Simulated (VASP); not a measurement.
# MgBrF in VASP: a series of runs, part 2 of 2

VASP 6.6.1.

## Step 4: Relaxation of cell and atoms, LDA

This run uses another cell than the first one.

Contents of INCAR:

```
  ALGO = Normal
  DIPOL = 0.5 0.5 0.306
  EDIFF = 1E-7
  EDIFFG = -0.005
  ENCUT = 700
  GGA = CA
  GGA_COMPAT = False
  IBRION = 2
  IDIPOL = 3
  ISIF = 3
  ISMEAR = -1
  LASPH = True
  LATTICE_CONSTRAINTS = .TRUE. .TRUE. .FALSE.
  LCHARG = False
  LDIPOL = True
  LREAL = False
  LWAVE = False
  NELM = 120
  NELMDL = -8
  NELMIN = 4
  NSW = 80
  PREC = Accurate
  SIGMA = 0.02
```

Contents of KPOINTS:

```
k-points
0
Gamma
  12 12 1
```

Contents of POSCAR:

```
MgBrF
1.0
    3.4334139354      0.0000000000      0.0000000000
   -1.7167069677      2.9734236898      0.0000000000
    0.0000000000      0.0000000000     29.3741521600
Mg F Br
1 1 1
Direct
    0.3333333333      0.6666666667      0.3152599602
    0.6666666667      0.3333333333      0.3494877342
    0.6666666667      0.3333333333      0.2544277717
```

Potentials or basis: VASP PAW LDA potentials, release 64 (Mg, F, Br).

Launch:

```console
$ cat potpaw_LDA.64/Mg/POTCAR potpaw_LDA.64/F/POTCAR potpaw_LDA.64/Br/POTCAR > POTCAR
$ mpirun -np 1 vasp_std > vasp.out
```

OUTCAR:

```text
EDIFF = 1E-7
   EDIFFG = -0.005
   ENCUT = 700
   GGA = CA
   IBRION = 2
   ISIF = 3
   ISMEAR = -1
   LASPH = True
   LREAL = False
   NELM = 120
   NELMDL = -8
   NELMIN = 4
   NSW = 80
   PREC = Accurate

 ion  position               nearest neighbor table
   1  0.333  0.667  0.315-   2 2.22   2 2.22   2 2.22   3 2.67   3 2.67   3 2.67
   2  0.667  0.333  0.349-   1 2.22   1 2.22   1 2.22
   3  0.667  0.333  0.254-   1 2.67   1 2.67   1 2.67

  LATTYP: Found a hexagonal cell.
 ALAT       =     3.4334139354
 C/A-ratio  =     8.5553774502

  Lattice vectors:

 A1 = (   3.4334139354,   0.0000000000,   0.0000000000)
 A2 = (  -1.7167069677,   2.9734236898,   0.0000000000)
 A3 = (   0.0000000000,   0.0000000000,  29.3741521600)

Analysis of symmetry for initial positions (statically):
=====================================================================
 Subroutine PRICEL returns:
 Original cell was already a primitive cell.

 Routine SETGRP: Setting up the symmetry group for a
 hexagonal supercell.

 Subroutine GETGRP returns: Found  6 space group operations
 (whereof  6 operations were pure point group operations)
[... 349 lines left out ...]

 number of electron      15.9999997 magnetization

 dipolmoment           0.000000      0.000000     -0.062862 electrons x Angstroem

 Free energy of the ion-electron system (eV)
  ---------------------------------------------------
  ext. energy  EPLUGINS =         0.00000000
  ---------------------------------------------------
  free energy    TOTEN  =       -12.59482705 eV

  energy without entropy =      -12.59482705  energy(sigma->0) =      -12.59482705

 E-fermi :  -3.5525     XC(G=0):  -2.0891

 val. band max:       -4.0365668211   @ k =   0.0000   0.0000   0.0000
 cond. band min:      -2.5078096660   @ k =   0.0000   0.0000   0.0000
 fundamental gap:      1.5287571551
 Fermi energy:        -3.5525393412

 k-point     1 :       0.0000    0.0000    0.0000
  band No.  band energies     occupation
      1     -27.9885      2.00000
      2     -19.2935      2.00000
      3     -10.4244      2.00000
      4      -9.6877      2.00000
      5      -9.6877      2.00000
      6      -7.3763      2.00000
      7      -4.0366      2.00000
      8      -4.0366      2.00000
      9      -2.5078      0.00000
     10       0.6414      0.00000
     11       1.1659      0.00000
     12       1.6090      0.00000
[... 258 lines left out ...]
      1     -27.8258      2.00000
      2     -17.9808      2.00000
      3     -10.6210      2.00000
      4     -10.5971      2.00000
      5      -9.7863      2.00000
      6      -7.9926      2.00000
      7      -7.7936      2.00000
      8      -5.8982      2.00000
      9       0.1929      0.00000
     10       1.5112      0.00000
     11       3.8418      0.00000
     12       4.6168      0.00000

------------------------ aborting loop because EDIFF is reached ----------------------------------------

 vacuum level on the upper side and lower side of the slab       (xc-potential included)        -0.593         0.569

  FORCE on cell =-STRESS in cart. coord.  units (eV):
  Direction    XX          YY          ZZ          XY          YZ          ZX
  --------------------------------------------------------------------------------------
  -------------------------------------------------------------------------------------
  Total       -0.0017648     -0.0017648     -0.0592761      0.0000000      0.0000000      0.0000000
  in kB       -0.0100539     -0.0100539     -0.3376831      0.0000000      0.0000000      0.0000000
  external PRESSURE =      -0.1192636 kB  Pullay stress =       0.0000000 kB
[... 18 lines left out ...]
  FREE ENERGIE OF THE ION-ELECTRON SYSTEM (eV)
  ---------------------------------------------------
  free  energy   TOTEN  =       -12.5948270457 eV

  energy  without entropy=      -12.5948270457  energy(sigma->0) =      -12.59482705

 reached required accuracy - stopping structural energy minimisation

 vacuum level on the upper side and lower side of the slab         0.952         2.131
```

It took 14 min on 1 thread of AMD EPYC 7R13 (Zen 3), shared host; peak memory 0.49 GiB.

Results:

* Free energy: -12.5948 eV
* Relaxed cell: a = 3.325 Å, b = 3.325 Å, c = 29.374 Å, α = 90.00°, β = 90.00°, γ = 120.00°
* Space group after relaxing (to 0.1 Å): P3m1 (No. 156)
* Energy gained by relaxing: 23.2 meV/atom
* Ionic steps: 10
* Band gap on the k mesh: 1.53 eV

Step by step:
```csv
step,energy change (eV),largest force (eV/Å),pressure (GPa),volume (Å³)
1,0.0000,0.4181,-0.84,299.88
2,-0.0679,0.1349,-0.15,283.34
3,-0.0692,0.0851,-0.02,280.86
4,-0.0692,0.0778,0.00,280.48
5,-0.0696,0.0128,0.00,280.71
6,-0.0696,0.0093,0.00,280.76
7,-0.0697,0.0063,-0.01,281.19
8,-0.0697,0.0062,-0.01,281.24
9,-0.0697,0.0060,-0.01,281.25
10,-0.0697,0.0013,-0.01,281.24
```

Final structure:
```
Mg F Br
1.0
     3.32501    0.00000    0.00000
    -1.66250    2.87954    0.00000
     0.00000    0.00000   29.37415
Mg F Br
1 1 1
Direct
  0.33333 0.66667 0.31539
  0.66667 0.33333 0.34849
  0.66667 0.33333 0.25530
```

Caveat: the relaxation moved the vacuum too, so the length across it says nothing of the material.

## Step 5: Overview

```csv
level,potentials or basis,cell,gap on the mesh (eV),relaxed volume (Å³/atom)
PBE,"VASP PAW PBE potentials, release 64 (Mg, F, Br)","relaxed from a = 2.855, b = 2.855, c = 18.000 Å, angles 90.0, 90.0, 120.0°, 3 atoms, atomic positions A",1.95,60.97
PBEsol,"VASP PAW PBE potentials, release 64 (Mg, F, Br)","relaxed from a = 3.433, b = 3.433, c = 29.374 Å, angles 90.0, 90.0, 120.0°, 3 atoms, atomic positions B",1.84,96.91
LDA,"VASP PAW LDA potentials, release 64 (Mg, F, Br)","relaxed from a = 3.433, b = 3.433, c = 29.374 Å, angles 90.0, 90.0, 120.0°, 3 atoms, atomic positions B",1.53,93.75
```

Alike in all rows: task relaxation of cell and atoms; no spin polarisation; k mesh 12 × 12 × 1; cutoff (eV) 700; smearing fermi-dirac 0.02 eV.

Caveats: the relaxation moved the vacuum too, so the length across it says nothing of the material; the volume moved by over 15 % at a fixed basis, so the end points are rough (at least some runs); the PAW data sets were made with another functional, which shifts forces and pressure a little (at least some runs).

Total energies depend on the potentials used, so only differences within one code and one set of settings carry meaning.
